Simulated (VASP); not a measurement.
Runs of VASP 6.6.1 on BP. The structure is that of space group F-43m (No. 216), or close to it. The cells are those of the table. 

| cell | smearing | gap on the mesh (eV) | pressure (GPa) |
| --- | --- | --- | --- |
| a = 3.200 Å, angles 60.0°, 2 atoms | gaussian 0.02 eV | 2.77 | -0.7 |
| a = 3.243 Å, angles 60.0°, 2 atoms | gaussian 0.05 eV | 2.85 | (a) |
| a = 3.200 Å, angles 60.0°, 2 atoms | gaussian 0.05 eV | 2.77 | -0.7 |
| a = 3.493 Å, angles 60.0°, 2 atoms | gaussian 0.05 eV | 3.04 | -28.2 |

Alike in all rows: task single point; level PBE0; potentials or basis VASP PAW PBE potentials, release 64 (B, P); no spin polarisation; k mesh 6 × 6 × 6; cutoff (eV) 420.

Task: Estimate the missing entries.

Result: (a) -7.1.

Caveats: the PAW data sets were made with another functional, which shifts forces and pressure a little; the cell stands under tension (at least some runs).

A k mesh can miss the band edges.

Timing: 4 timed runs behind this (PBE0 single point; inputs of 2 atoms) needed 7.6 to 8.9 min of wall time each, on one MPI rank of AMD EPYC (Zen 3). Launch command: `mpirun -np 1 vasp_std > vasp.out`. The hosts were shared, so the times are rough.
